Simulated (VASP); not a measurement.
# SrB2Te4 (I422) in VASP: further runs, part 2 of 2

VASP 6.6.1.

## Step 3: Single point, PBE

This run uses another cell than the first one, of 29.05 Å³/atom.

INCAR

```
SYSTEM = SrB2Te4
PREC = Accurate
ENCUT = 500
EDIFF = 1E-6
ISMEAR = 0
SIGMA = 0.02
LREAL = .FALSE.
LASPH = .TRUE.
NELM = 120
ALGO = Normal
ISIF = 2
LWAVE = .FALSE.
LCHARG = .TRUE.
GGA = PE
LELF = .TRUE.
LVHAR = .TRUE.
NBANDS = 29
GGA_COMPAT = .FALSE.
```

KPOINTS

```
regular mesh
0
G
  8 8 8
  0 0 0
```

POSCAR

```
SrB2Te4
1.0
   -4.0791176476      4.0791176476      3.0555071192
    4.0791176476     -4.0791176476      3.0555071192
    4.0791176476      4.0791176476     -3.0555071192
Sr B Te
1 2 4
Direct
    0.0000000000      0.0000000000      0.0000000000
    0.5000000000      0.0000000000      0.5000000000
    0.0000000000      0.5000000000      0.5000000000
    0.8983037855      0.3983037855      0.7966075710
    0.1016962145      0.8983037855      0.5000000000
    0.3983037855      0.6016962145      0.5000000000
    0.6016962145      0.1016962145      0.2033924290
```

Potentials or basis: VASP PAW PBE potentials, release 64 (Sr_sv, B, Te).

Run with:

```sh
> cat potpaw_PBE.64/Sr_sv/POTCAR potpaw_PBE.64/B/POTCAR potpaw_PBE.64/Te/POTCAR > POTCAR
> mpirun -np 1 vasp_std > vasp.out
```

OUTCAR:

```text
SYSTEM = SrB2Te4
   PREC = Accurate
   ENCUT = 500
   EDIFF = 1E-6
   ISMEAR = 0
   LREAL = .FALSE.
   LASPH = .TRUE.
   NELM = 120
   ISIF = 2
   GGA = PE

 ion  position               nearest neighbor table
   1  0.000  0.000  0.000-   4 3.47   7 3.47   7 3.47   4 3.47   6 3.47   5 3.47   5 3.47   6 3.47

   2  0.500  0.000  0.500-   5 2.29   6 2.29   4 2.29   7 2.29
   3  0.000  0.500  0.500-   5 2.29   6 2.29   7 2.29   4 2.29
   4  0.898  0.398  0.797-   2 2.29   3 2.29   7 3.42   1 3.47   1 3.47
   5  0.102  0.898  0.500-   2 2.29   3 2.29   6 3.42   1 3.47   1 3.47
   6  0.398  0.602  0.500-   2 2.29   3 2.29   5 3.42   1 3.47   1 3.47
   7  0.602  0.102  0.203-   3 2.29   2 2.29   4 3.42   1 3.47   1 3.47

[... 977 lines left out ...]
  Total        0.1408673      0.1408673      0.1773345      0.0000000      0.0000000      0.0000000
  in kB        1.1098007      1.1098007      1.3971021      0.0000000      0.0000000      0.0000000
  external PRESSURE =       1.2055678 kB  Pullay stress =       0.0000000 kB

 VOLUME and BASIS-vectors are now :
 -----------------------------------------------------------------------------
  energy-cutoff  :      500.00
  volume of cell :      203.36
      direct lattice vectors                 reciprocal lattice vectors
    -4.079117648  4.079117648  3.055507119     0.000000000  0.122575528  0.163638958
     4.079117648 -4.079117648  3.055507119     0.122575528  0.000000000  0.163638958
     4.079117648  4.079117648 -3.055507119     0.122575528  0.122575528  0.000000000

 POSITION                                       TOTAL-FORCE (eV/Angst)
 -----------------------------------------------------------------------------------
      0.00000      0.00000      0.00000         0.000000      0.000000      0.000000
      0.00000      4.07912      0.00000         0.000000     -0.000000      0.000000
      4.07912      0.00000      0.00000         0.000000     -0.000000      0.000000
      1.20990      5.28901      1.52775         0.020687      0.020687      0.000000
      5.28901     -1.20990      1.52775         0.020687     -0.020687     -0.000000
      2.86922      1.20990      1.52775        -0.020687      0.020687     -0.000000
     -1.20990      2.86922      1.52775        -0.020687     -0.020687     -0.000000
 -----------------------------------------------------------------------------------
    total drift:                               -0.000000      0.000000      0.000000

  FREE ENERGIE OF THE ION-ELECTRON SYSTEM (eV)
  ---------------------------------------------------
  free  energy   TOTEN  =       -29.4386899221 eV

  energy  without entropy=      -29.4386899221  energy(sigma->0) =      -29.43868992
```

Run time: 9.7 min. Hardware: 1 thread of Intel Xeon 8259CL, shared host; peak memory 0.52 GiB.

Results:

| Item | Value |
| --- | --- |
| Free energy | -29.4387 eV |
| Pressure | 0.1 GPa |
| Largest force | 0.029 eV/Å |
| Band gap on the k mesh | 0.35 eV (least direct gap 0.62 eV) |

Forces in eV/Å, atoms in the order of the input:
```
Sr   0.000  0.000  0.000
B    0.000  0.000  0.000
B    0.000  0.000  0.000
Te   0.021  0.021  0.000
Te   0.021 -0.021  0.000
Te  -0.021  0.021  0.000
Te  -0.021 -0.021  0.000
```

Levels at points of the mesh, in eV from the valence-band top:
| k point | band 17 | band 18 | band 19 | band 20 | band 21 | band 22 | band 23 | band 24 |
| --- | --- | --- | --- | --- | --- | --- | --- | --- |
| (0.00, 0.00, 0.00) | -1.05 | -0.81 | -0.19 | -0.19 | 2.38 | 2.98 | 3.28 | 3.58 |
| (0.50, 0.00, 0.00) | -1.85 | -1.60 | -1.04 | -0.53 | 1.77 | 1.81 | 3.23 | 3.76 |
| (0.50, 0.50, 0.00) | -2.01 | -1.51 | -0.86 | 0.00 | 1.60 | 1.71 | 2.89 | 2.91 |
| (0.50, 0.50, 0.50) | -2.07 | -1.80 | -1.80 | -0.27 | 0.35 | 2.15 | 2.53 | 3.27 |

Caveat: semilocal functionals underestimate gaps, and a narrow one can read as zero; spin-orbit coupling is left out, which moves the levels of the heavy elements. A k mesh can miss the band edges.

## Step 4: Single point, PBE

This run uses another cell than the first one, of 29.05 Å³/atom.

INCAR

```
ALGO = Normal ; EDIFF = 1E-6
ENCUT = 500 ; GGA = PE
GGA_COMPAT = F ; ISIF = 2
ISMEAR = 0 ; LASPH = T
LCHARG = F ; LREAL = F
LWAVE = F ; NBANDS = 29
NELM = 120 ; PREC = Accurate
SIGMA = 0.01
```

KPOINTS

```
k-points
0
Gamma
  8 8 8
```

POSCAR

```
SrB2Te4
1.0
   -4.0791377896      4.0791377896      3.0556900934
    4.0791377896     -4.0791377896      3.0556900934
    4.0791377896      4.0791377896     -3.0556900934
Sr B Te
1 2 4
Direct
    0.0000000000      0.0000000000      0.0000000000
    0.5000000000      0.0000000000      0.5000000000
    0.0000000000      0.5000000000      0.5000000000
    0.8983266871      0.3983266871      0.7966533742
    0.1016733129      0.8983266871      0.5000000000
    0.3983266871      0.6016733129      0.5000000000
    0.6016733129      0.1016733129      0.2033466258
```

Run with:

```sh
> cat potpaw_PBE.64/Sr_sv/POTCAR potpaw_PBE.64/B/POTCAR potpaw_PBE.64/Te/POTCAR > POTCAR
> mpirun -np 1 vasp_std > vasp.out
```

It took 8.8 min on 1 thread of Intel Xeon 8259CL, shared host; peak memory 0.53 GiB.

It converged, with:

```yaml
Free_energy: -29.4387 eV
Pressure: 0.1 GPa
Largest_force: 0.025 eV/Å
Band_gap_on_the_k_mesh: 0.35 eV (least direct gap 0.62 eV)
```

Forces in eV/Å, atoms in the order of the input:
```
Sr   0.000  0.000  0.000
B    0.000  0.000  0.000
B    0.000  0.000  0.000
Te   0.018  0.018  0.000
Te   0.018 -0.018  0.000
Te  -0.018  0.018  0.000
Te  -0.018 -0.018  0.000
```

Levels at points of the mesh, in eV from the valence-band top:
```csv
k point,band 17,band 18,band 19,band 20,band 21,band 22,band 23,band 24
"(0.00, 0.00, 0.00)",-1.05,-0.81,-0.19,-0.19,2.38,2.98,3.28,3.58
"(0.50, 0.00, 0.00)",-1.85,-1.60,-1.04,-0.53,1.77,1.81,3.23,3.76
"(0.50, 0.50, 0.00)",-2.01,-1.51,-0.86,0.00,1.60,1.71,2.90,2.91
"(0.50, 0.50, 0.50)",-2.07,-1.80,-1.80,-0.27,0.35,2.15,2.53,3.27
```

Caveat: semilocal functionals underestimate gaps, and a narrow one can read as zero; spin-orbit coupling is left out, which moves the levels of the heavy elements.

## Step 5: Summary

```tsv
cell	k mesh	smearing	gap on the mesh (eV)	pressure (GPa)	largest force (eV/Å)
a = 6.378 Å, angles 104.3, 104.3, 120.4°, 7 atoms, atomic positions A	4 × 4 × 4	gaussian 0.1 eV	none	-3.6	1.99
a = 6.528 Å, angles 102.7, 102.7, 124.2°, 7 atoms, atomic positions B	8 × 8 × 8	gaussian 0.02 eV	0.35	0.1	0.03
a = 6.528 Å, angles 102.7, 102.7, 124.2°, 7 atoms, atomic positions B	8 × 8 × 8	gaussian 0.01 eV	0.35	0.1	0.03
```

Alike in all rows: task single point; level PBE; potentials or basis VASP PAW PBE potentials, release 64 (Sr_sv, B, Te); no spin polarisation; cutoff (eV) 500.

Caveats: semilocal functionals underestimate gaps, and a narrow one can read as zero; spin-orbit coupling is left out, which moves the levels of the heavy elements; the cell stands under tension (at least some runs); forces of over 1 eV/Å act on the atoms, so gaps and moduli don't describe the material at rest (at least some runs).

Total energies depend on the potentials used, so only differences within one code and one set of settings carry meaning.
